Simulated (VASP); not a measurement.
Runs of VASP 6.6.1 on I. It takes space group Cmce (No. 64, orthorhombic). Conventional cell: a = 7.177 Å, b = 4.283 Å, c = 9.627 Å, α = 90.00°, β = 90.00°, γ = 90.00°. I (site symmetry m) has 4 I at 2.80 to 3.66 Å within 3.7 Å. 

```csv
k mesh,cutoff (eV),smearing,gap on the mesh (eV),pressure (GPa),largest force (eV/Å)
9 × 9 × 4,500,methfessel-paxton 1 eV,(a),(b),0.03
9 × 9 × 4,520,gaussian 1 eV,0.69,0.9,0.32
9 × 9 × 4,520,methfessel-paxton 0.01 eV,0.63,0.0,0.03
12 × 12 × 5,520,fermi-dirac 0.05 eV,0.67,0.0,0.03
```

Alike in all rows: task single point; level LDA; potentials or basis VASP PAW LDA potentials, release 64 (I); no spin polarisation; cell as given.

Question: Estimate the missing entries.

Answer: (a) 0.62; (b) -0.4.

Caveats: spin-orbit coupling is left out, which moves the levels of the heavy elements; so wide a smearing shifts energies and pressures (at least some runs).

A k mesh can miss the band edges, and the runs leave out spin-orbit coupling on I.

Cost: 4 timed runs behind this (LDA single point; inputs of 4 atoms) took 2.1 to 6.2 min of wall time each, on one MPI rank of Intel Xeon 8481C or Intel Xeon Platinum 8375C (Ice Lake). Launch command: `mpirun -np 1 vasp_std > vasp.out`. The hosts were shared with other jobs, which can slow a run.
